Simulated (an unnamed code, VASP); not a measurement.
# Two plane-wave programs on InSe

```
Se In
1.0
     4.02661    0.00000    0.00000
    -2.01331    3.48715    0.00000
     0.00000    0.00000   28.27071
Se In
4 4
Direct
  0.00000 0.00000 0.15918
  0.00000 0.00000 0.34967
  0.00000 0.00000 0.45968
  0.00000 0.00000 0.65017
  0.66667 0.33333 0.20500
  0.66667 0.33333 0.30385
  0.66667 0.33333 0.50550
  0.66667 0.33333 0.60435
```

Alike in both runs: task single point; functional PBE; dispersion D3(BJ); k mesh 9 × 9 × 1; occupations gaussian, width 0.05 eV; no spin polarisation.

```csv
,VASP,unnamed code
version,VASP 6.6.1,unnamed code
potentials or method,"VASP PAW PBE potentials, release 64 (Se, In_d)","scalar-relativistic, plane waves, PAW"
plane-wave cutoff (eV),520,420
valence electrons in the cell,76,116
```

|  | VASP | unnamed code | unnamed code less VASP |
| --- | --- | --- | --- |
| gap on the k mesh at the Fermi level (eV) | 0.84 | 0.86 | +0.011 |
| least direct gap on the mesh (eV) | 0.94 | 0.95 | +0.009 |
| rms of the force components (eV/Å) | 0.133 | 0.136 | +0.0032 |

VASP's potentials hold 76 valence electrons a cell and the unnamed code's 116, so a difference there can come from the potentials and not from the codes.

Cost of the runs:

- unnamed code: 43 s of wall time on 1 thread of an Arm Neoverse V2, started by `dft run input.yaml --threads 1 --pin off --max-ram 3072MiB --backend cpu --events-out ev --progress --plain --runs-dir out`.

Each time is that of a single run on a host shared with other jobs, which can slow it. A time includes anything else that the run computed. The unnamed code was a development build.
